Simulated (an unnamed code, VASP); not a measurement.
# One calculation of ZnS, two programs

```
Zn S
1.0
    -3.81100    0.00000    0.00000
    -1.90550   -3.30042    0.00000
     0.00000    0.00000   13.46800
Zn S
4 4
Direct
  0.33333 0.33333 0.83665
  0.33333 0.33333 0.37377
  0.66667 0.66667 0.14233
  0.66667 0.66667 0.60521
  0.33333 0.33333 0.08910
  0.33333 0.33333 0.55198
  0.66667 0.66667 0.32054
  0.66667 0.66667 0.78342
```

Alike in both runs: task single point; functional r2SCAN; k mesh 7 × 7 × 2; occupations gaussian, width 0.05 eV; no spin polarisation.

```csv
,VASP,unnamed code
version,VASP 6.6.1,unnamed code
potentials or method,"VASP PAW PBE potentials, release 64 (Zn, S)","scalar-relativistic, plane waves, PAW"
plane-wave cutoff (eV),520,500
valence electrons in the cell,72,72
```

```csv
,VASP,unnamed code,unnamed code less VASP
gap on the k mesh at the Fermi level (eV),0.98,0.98,0.000
least direct gap on the mesh (eV),0.98,0.98,0.000
pressure (GPa),-1.1,-1.2,-0.04
"traceless stress, the component that is largest in VASP (GPa)",-1.92,-1.89,+0.029
rms of the force components (eV/Å),0.253,0.250,-0.0032
```

VASP's potentials were made for PBE, not for r2SCAN. Atom by atom the forces differ by 0.006 eV/Å (rms over components).

Run times:

|  | VASP | unnamed code |
| --- | --- | --- |
| wall time | not given | 9.3 s |
| run on | 1 core | 2 threads |
| processor | Intel Xeon Platinum 8559C (Emerald Rapids) | Intel Xeon 6975P-C (Granite Rapids) |
| launch command | `mpirun -np 1 vasp_std > vasp.out` | `dft run input.yaml --threads 2 --pin off --max-ram 5120MiB --backend cpu --events-out ev --progress --plain --runs-dir out` |

Each run was timed once on a shared host, so it is rough. A time includes anything else that the run computed. The unnamed code was a development build.
